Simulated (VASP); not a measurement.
# BAs in VASP: a series of runs

Aim: see how the results for BAs move with the level of theory and the settings. Levels: PBE, r2SCAN. Tasks: single point.

Program: VASP 6.6.1. These are calculated values, not measurements. Logs are shortened: lines on timing, memory, paths and dates and some standing lists are left out, and cuts for length are marked.

## Step 1: The cell of the first run

The structure is orthorhombic, space group Imm2 (No. 44). Conventional cell: a = 3.332 Å, b = 3.433 Å, c = 4.784 Å, α = 90.00°, β = 90.00°, γ = 90.00°. B (site symmetry mm2) has 4 As at 2.06 to 2.09 Å within 2.7 Å. As (site symmetry mm2) has 4 B at 2.06 to 2.09 Å within 2.7 Å.

## Step 2: Single point, PBE (shear xy strain -3.0%)

Input file INCAR:

```
SYSTEM = BAs
PREC = Accurate
ENCUT = 520
EDIFF = 1E-7
ISMEAR = 0
SIGMA = 0.01
LREAL = .False.
LASPH = .True.
NELM = 60
ALGO = Normal
ISIF = 2
LWAVE = .False.
LCHARG = .False.
GGA = PE
NBANDS = 11
```

Input file KPOINTS:

```
Automatic mesh
0
Gamma
  6 6 6
  0 0 0
```

Input file POSCAR:

```
BAs
1.0
   -0.0358780141      2.3918676074      2.3918676074
    2.3918676074     -0.0358780141      2.3918676074
    2.3559895933      2.3559895933      0.0000000000
B As
1 1
Direct
   -0.0012130161     -0.0012130161      0.0012130161
    0.2512130161      0.2512130161      0.2487869839
```

Potentials or basis: VASP PAW PBE potentials, release 64 (B, As).

Run with:

```
cat potpaw_PBE.64/B/POTCAR potpaw_PBE.64/As/POTCAR > POTCAR
mpirun -np 1 vasp_std > vasp.out
```

OUTCAR:

```text
SYSTEM = BAs
   PREC = Accurate
   ENCUT = 520
   EDIFF = 1E-7
   ISMEAR = 0
   LREAL = .False.
   LASPH = .True.
   NELM = 60
   ISIF = 2
   GGA = PE

 ion  position               nearest neighbor table
   1  0.999  0.999  0.001-   2 2.06   2 2.06   2 2.09   2 2.09
   2  0.251  0.251  0.249-   1 2.06   1 2.06   1 2.09   1 2.09

  LATTYP: Found a body centered orthorhombic cell.
 ALAT       =     3.3318724357
 B/A-ratio  =     1.0304568528
 C/A-ratio  =     1.4357498095

  Lattice vectors:

 A1 = (   0.0358780141,  -2.3918676074,  -2.3918676074)
 A2 = (  -0.0358780141,   2.3918676074,  -2.3918676074)
 A3 = (   2.3918676074,  -0.0358780141,   2.3918676074)

Analysis of symmetry for initial positions (statically):
=====================================================================
 Subroutine PRICEL returns:
 Original cell was already a primitive cell.

 Routine SETGRP: Setting up the symmetry group for a
 body centered orthorhombic supercell.

 Subroutine GETGRP returns: Found  4 space group operations
 (whereof  4 operations were pure point group operations)
 out of a pool of  8 trial point group operations.

The static configuration has the point symmetry C_2v.

Analysis of symmetry for dynamics (positions and initial velocities):
=====================================================================
 Subroutine PRICEL returns:
 Original cell was already a primitive cell.

 Routine SETGRP: Setting up the symmetry group for a
 body centered orthorhombic supercell.

 Subroutine GETGRP returns: Found  4 space group operations
 (whereof  4 operations were pure point group operations)
 out of a pool of  8 trial point group operations.

The dynamic configuration has the point symmetry C_2v.

 Subroutine INISYM returns: Found  4 space group operations
 (whereof  4 operations are pure point group operations),
 and found     1 'primitive' translations

----------------------------------------------------------------------------------------

                                     Primitive cell

  volume of cell :      27.3617

  direct lattice vectors                    reciprocal lattice vectors
    -0.035878014  2.391867607  2.391867607    -0.205952385  0.205952385  0.209041670
     2.391867607 -0.035878014  2.391867607     0.205952385 -0.205952385  0.209041670
     2.355989593  2.355989593  0.000000000     0.212225046  0.212225046 -0.209041670

  length of vectors
     3.382801876  3.382801876  3.331872436     0.358512468  0.358512468  0.365755875

  position of ions in fractional coordinates (direct lattice)
     0.998786984  0.998786984  0.001213016
     0.251213016  0.251213016  0.248786984

  ion indices of the primitive-cell ions
   primitive index   ion index
                 1           1
                 2           2

----------------------------------------------------------------------------------------

 KPOINTS: Automatic mesh

Automatic generation of k-mesh.
 Grid dimensions read from file:
 generate k-points for:    6    6    6

 Generating k-lattice:

  Cartesian coordinates                     Fractional coordinates (reciprocal lattice)
    -0.034325397  0.034325397  0.034840278     0.166666667  0.000000000  0.000000000
     0.034325397 -0.034325397  0.034840278     0.000000000  0.166666667  0.000000000
     0.035370841  0.035370841 -0.034840278     0.000000000  0.000000000  0.166666667

  Length of vectors
     0.059752078  0.059752078  0.060959313

  Shift w.r.t. Gamma in fractional coordinates (k-lattice)
     0.000000000  0.000000000  0.000000000

 Subroutine IBZKPT returns following result:
 ===========================================

 Found     46 irreducible k-points:

 Following reciprocal coordinates:
            Coordinates               Weight
  0.000000  0.000000  0.000000      1.000000
  0.166667  0.000000  0.000000      4.000000
  0.333333  0.000000  0.000000      4.000000
  0.500000  0.000000  0.000000      2.000000
  0.166667  0.166667  0.000000      2.000000
  0.333333  0.166667  0.000000      4.000000
[... 16 lines left out ...]
 -0.166667  0.333333  0.166667      4.000000
  0.500000  0.500000  0.166667      4.000000
 [... further k-points ...]
   k-points           NKPTS =     46   k-points in BZ     NKDIM =     46   number of bands    NBANDS=     11
   number of dos      NEDOS =    301   number of ions     NIONS =      2
   total plane-waves  NPLWV =  21952
   dimension x,y,z NGX =    28 NGY =   28 NGZ =   28
   dimension x,y,z NGXF=    56 NGYF=   56 NGZF=   56
   ions per type =               1   1
   NGX,Y,Z   is equivalent  to a cutoff of  13.76, 13.76, 13.97 a.u.
   NGXF,Y,Z  is equivalent  to a cutoff of  27.52, 27.52, 27.94 a.u.
 SYSTEM =  BAs
   PREC   = accura    normal or accurate (medium, high low for compatibility)
   ISTART =      0    job   : 0-new  1-cont  2-samecut
   ICHARG =      2    charge: 1-file 2-atom 10-const
   ISPIN  =      1    spin polarized calculation?
   LNONCOLLINEAR =      F non collinear calculations
   LSORBIT =      F    spin-orbit coupling
   LASPH  =      T    aspherical Exc in radial PAW
   ENCUT  =  520.0 eV  38.22 Ry    6.18 a.u.   6.29  6.29  6.20*2*pi/ulx,y,z
   NELM   =     60;   NELMIN=  2; NELMDL= -5     # of ELM steps
   EDIFF  = 0.1E-06   stopping-criterion for ELM
   LREAL  =      F    real-space projection
   EDIFFG = 0.1E-05   stopping-criterion for IOM
   NSW    =      0    number of steps for IOM
   IBRION =     -1    ionic relax: 0-MD 1-quasi-New 2-CG
   NFREE  =      0    steps in history (QN), initial steepest desc. (CG)
   ISIF   =      2    stress and relaxation
   ISYM   =      2    0-nonsym 1-usesym 2-fastsym
   POTIM  = 0.5000    time-step for ionic-motion
   TEBEG  =    0.0;   TEEND  =   0.0 temperature during run
   PSTRESS=    0.0 pullay stress
   NELECT =       8.0000    total number of electrons
   NUPDOWN=      -1.0000    fix difference up-down
   EMIN   =  10.00;   EMAX   =-10.00  energy-range for DOS
   EFERMI =   0.00;   METHOD = LEGACY
   ISMEAR =     0;   SIGMA  =   0.01  broadening in eV -4-tet -1-fermi 0-gaus
   EFERMI_NEDOS =   21; number of points for ismear=-14 and -15
   IALGO  =     38    algorithm
   IMIX   =      4    mixing-type and parameters
     AMIX     =   0.40;   BMIX     =  1.00
     AMIX_MAG =   1.60;   BMIX_MAG =  1.00
  volume/ion in A,a.u.               =      13.68        92.32
  Fermi-wavevector in a.u.,A,eV,Ry     =   1.086568  2.053316 16.063448  1.180630
  Thomas-Fermi vector in A             =   2.222708
   LORBIT       =      0    0 simple, 1 ext, 2 COOP (PROOUT), +10 PAW based schemes
   GGA     = PE    functional components
   LHFCALC =     F    Hartree Fock is set to
   AEXX    =    0.0000 exact exchange contribution
   IVDW    =     0    specifies the selected vdW correction
   LEPSILON=     F    determine dielectric tensor
   LRPA    =     F    only Hartree local field effects (RPA)
 non-spin polarized calculation
 Gauss-broadening in eV      SIGMA  =   0.01
  energy-cutoff  :      520.00
  volume of cell :       27.36
 maximum number of plane-waves:       747
 NGX is ok and might be reduce to    28
   NGX = 13   NGY = 13   NGZ = 13

 number of electron       8.0000000 magnetization

 Free energy of the ion-electron system (eV)
  ---------------------------------------------------
  ext. energy  EPLUGINS =         0.00000000
  ---------------------------------------------------
  free energy    TOTEN  =       -11.37835036 eV

  energy without entropy =      -11.37835036  energy(sigma->0) =      -11.37835036

 E-fermi :   6.3378     XC(G=0): -10.5640

 val. band max:        6.2034657593   @ k =   0.0000   0.0000   0.0000
 cond. band min:       7.2177725911   @ k =   0.5000   0.5000   0.0000
 fundamental gap:      1.0143068319
 Fermi energy:         6.3378457049

 k-point     1 :       0.0000    0.0000    0.0000
  band No.  band energies     occupation
      1      -9.2796      2.00000
      2       5.9817      2.00000
      3       6.0763      2.00000
      4       6.2035      2.00000
      5       9.1261      0.00000
      6       9.2610      0.00000
      7       9.5968      0.00000
      8      10.8269      0.00000
      9      15.6671      0.00000
     10      19.0146      0.00000
     11      19.0333      0.00000

 k-point     2 :       0.1667    0.0000    0.0000
  band No.  band energies     occupation
      1      -8.8402      2.00000
      2       3.0084      2.00000
      3       5.4071      2.00000
      4       5.5452      2.00000
      5       9.4657      0.00000
      6      10.1635      0.00000
      7      10.4294      0.00000
      8      12.6354      0.00000
      9      17.0024      0.00000
     10      17.3674      0.00000
     11      17.5583      0.00000

 k-point     3 :       0.3333    0.0000    0.0000
  band No.  band energies     occupation
      1      -7.6183      2.00000
      2      -0.7103      2.00000
      3       4.6252      2.00000
      4       4.7180      2.00000
      5       9.1062      0.00000
      6      10.8672      0.00000
      7      11.0700      0.00000
      8      14.7550      0.00000
      9      17.4961      0.00000
     10      18.0192      0.00000
     11      18.3558      0.00000
[... 267 lines left out ...]
 k-point    23 :      -0.1667    0.3333    0.1667
  band No.  band energies     occupation
      1      -6.5752      2.00000
      2      -0.5932      2.00000
      3       1.1966      2.00000
      4       2.9249      2.00000
      5       9.9545      0.00000
      6      11.4200      0.00000
      7      12.2504      0.00000
      8      15.1522      0.00000
      9      17.3586      0.00000
     10      19.7341      0.00000
     11      21.9383      0.00000

 k-point    24 :       0.5000    0.5000    0.1667
  band No.  band energies     occupation
      1      -5.6515      2.00000
      2      -1.5687      2.00000
      3       1.1952      2.00000
      4       2.2339      2.00000
      5       7.6560      0.00000
      6      10.3368      0.00000
      7      15.3667      0.00000
      8      15.6029      0.00000
      9      18.3052      0.00000
     10      21.5263      0.00000
     11      22.3172      0.00000

 [... further k-points ...]

------------------------ aborting loop because EDIFF is reached ----------------------------------------

  FORCE on cell =-STRESS in cart. coord.  units (eV):
  Direction    XX          YY          ZZ          XY          YZ          ZX
  --------------------------------------------------------------------------------------
  -------------------------------------------------------------------------------------
  Total        0.5139406      0.5139406      0.4873439      0.7766852      0.0000000      0.0000000
  in kB       30.0939939     30.0939939     28.5366164     45.4791070      0.0000000      0.0000000
  external PRESSURE =      29.5748681 kB  Pullay stress =       0.0000000 kB

 VOLUME and BASIS-vectors are now :
 -----------------------------------------------------------------------------
  energy-cutoff  :      520.00
  volume of cell :       27.36
      direct lattice vectors                 reciprocal lattice vectors
    -0.035878014  2.391867607  2.391867607    -0.205952385  0.205952385  0.209041670
     2.391867607 -0.035878014  2.391867607     0.205952385 -0.205952385  0.209041670
     2.355989593  2.355989593  0.000000000     0.212225046  0.212225046 -0.209041670

 POSITION                                       TOTAL-FORCE (eV/Angst)
 -----------------------------------------------------------------------------------
      2.35599      2.35599      4.77793        -0.000000     -0.000000     -0.026544
      1.17799      1.17799      1.20174         0.000000      0.000000      0.026544
 -----------------------------------------------------------------------------------
    total drift:                               -0.000000     -0.000000      0.000253

  FREE ENERGIE OF THE ION-ELECTRON SYSTEM (eV)
  ---------------------------------------------------
  free  energy   TOTEN  =       -11.3783503628 eV

  energy  without entropy=      -11.3783503628  energy(sigma->0) =      -11.37835036
```

It took 21 s on 1 thread of Intel Xeon Platinum 8488C (Sapphire Rapids), shared host; peak memory 0.16 GiB.

Results:

| Item | Value |
| --- | --- |
| Free energy | -11.3784 eV |
| Pressure | 3.0 GPa |
| Largest force | 0.027 eV/Å |
| Band gap on the k mesh | 1.01 eV (least direct gap 2.92 eV) |

Forces on the atoms (eV/Å):
```
B    0.000  0.000 -0.027
As   0.000  0.000  0.027
```

Caveat: the cell differs from its parent crystal (shear xy strain -3.0%). A k mesh can miss the band edges.

## Step 3: Single point, PBE (strain -0.5%)

Input file INCAR:

```
SYSTEM = BAs
PREC = Accurate
ENCUT = 520
EDIFF = 1E-6
ISMEAR = -1
SIGMA = 0.02
LREAL = .False.
LASPH = .True.
NELM = 100
ALGO = Normal
ISIF = 2
LWAVE = .False.
LCHARG = .False.
GGA = PE
NBANDS = 11
```

Input file KPOINTS:

```
regular mesh
0
Gamma
  10 10 10
  0 0 0
```

Input file POSCAR:

```
BAs
1.0
    0.0000000000      2.3799082694      2.3799082694
    2.3799082694      0.0000000000      2.3799082694
    2.3799082694      2.3799082694      0.0000000000
B As
1 1
Direct
    0.0000000000      0.0000000000      0.0000000000
    0.2500000000      0.2500000000      0.2500000000
```

Potentials or basis: VASP PAW PBE potentials, release 64 (B, As).

Run with:

```
cat potpaw_PBE.64/B/POTCAR potpaw_PBE.64/As/POTCAR > POTCAR
mpirun -np 1 vasp_std > vasp.out
```

Wall time 12 s (1 thread of Intel Xeon Platinum 8488C (Sapphire Rapids), shared host); peak memory 0.16 GiB.

The run converged. Its results:

- Free energy: -11.3986 eV
- Pressure: 5.0 GPa
- Band gap on the k mesh: 1.16 eV (least direct gap 3.29 eV)

Levels at points of the mesh, in eV from the valence-band top:
```
           k point  band 2  band 3  band 4  band 5  band 6  band 7
(0.00, 0.00, 0.00)    0.00    0.00    0.00    3.29    3.29    3.29
(0.50, 0.00, 0.00)   -8.87   -1.84   -1.84    2.76    4.79    4.79
(0.50, 0.50, 0.00)   -8.59   -4.13   -4.13    1.41    1.43   11.47
```

Caveat: the cell differs from its parent crystal (strain -0.5%); the cell stands under pressure.

## Step 4: Single point, r2SCAN (strain -0.5%)

POSCAR is that of step 3.

Input file INCAR.step1:

```
SYSTEM = BAs
  PREC = Accurate
  ENCUT = 520
  ISMEAR = 0
  SIGMA = 0.01
  LREAL = .False.
  LASPH = .True.
  NELM = 100
  NBANDS = 11
  GGA = PE
  ALGO = Normal
  EDIFF = 1E-4
  LWAVE = .True.
  LCHARG = .False.
```

Input file INCAR.step2:

```
SYSTEM = BAs
  PREC = Accurate
  ENCUT = 520
  EDIFF = 1E-6
  ISMEAR = 0
  SIGMA = 0.01
  LREAL = .False.
  LASPH = .True.
  NELM = 100
  ALGO = Normal
  ISIF = 2
  LWAVE = .False.
  LCHARG = .False.
  METAGGA = R2SCAN
  LMIXTAU = .True.
  NBANDS = 11
  ISTART = 1
```

KPOINTS is that of step 3.

Run with:

```
cat potpaw_PBE.64/B/POTCAR potpaw_PBE.64/As/POTCAR > POTCAR
cp INCAR.step1 INCAR
mpirun -np 1 vasp_std > vasp.out
cp INCAR.step2 INCAR
mpirun -np 1 vasp_std > vasp.out
```

Wall time 66 s (1 thread of Intel Xeon Platinum 8488C (Sapphire Rapids), shared host); peak memory 0.17 GiB.

The run converged. Its results:

```
Free energy            : -22.2525 eV
Pressure               : 2.5 GPa
Band gap on the k mesh : 1.36 eV (least direct gap 3.46 eV)
```

Levels at points of the mesh, in eV from the valence-band top:
```tsv
k point	band 1	band 2	band 3	band 4	band 5	band 6	band 7	band 8
(0.00, 0.00, 0.00)	-16.26	0.00	0.00	0.00	3.46	3.46	3.46	5.30
(0.50, 0.00, 0.00)	-13.20	-9.32	-1.96	-1.96	3.04	5.07	5.07	9.60
(0.50, 0.50, 0.00)	-11.74	-9.13	-4.36	-4.36	1.60	1.68	12.27	12.27
```

Caveat: the cell differs from its parent crystal (strain -0.5%); the PAW data sets were made with another functional, which shifts forces and pressure a little. A k mesh can miss the band edges.

## Step 5: Summary

```csv
level,cell,k mesh,smearing,gap on the mesh (eV),pressure (GPa)
PBE,"a = 3.383, b = 3.383, c = 3.332 Å, angles 60.5, 60.5, 61.0°, 2 atoms",6 × 6 × 6,gaussian 0.01 eV,1.01,3.0
PBE,"a = 3.366 Å, angles 60.0°, 2 atoms",10 × 10 × 10,fermi-dirac 0.02 eV,1.16,5.0
r2SCAN,"a = 3.366 Å, angles 60.0°, 2 atoms",10 × 10 × 10,gaussian 0.01 eV,1.36,2.5
```

Alike in all rows: task single point; potentials or basis VASP PAW PBE potentials, release 64 (B, As); no spin polarisation; cutoff (eV) 520.

Caveats: the cell stands under pressure (at least some runs); the PAW data sets were made with another functional, which shifts forces and pressure a little (at least some runs).

Total energies depend on the potentials used, so only differences within one code and one set of settings carry meaning.
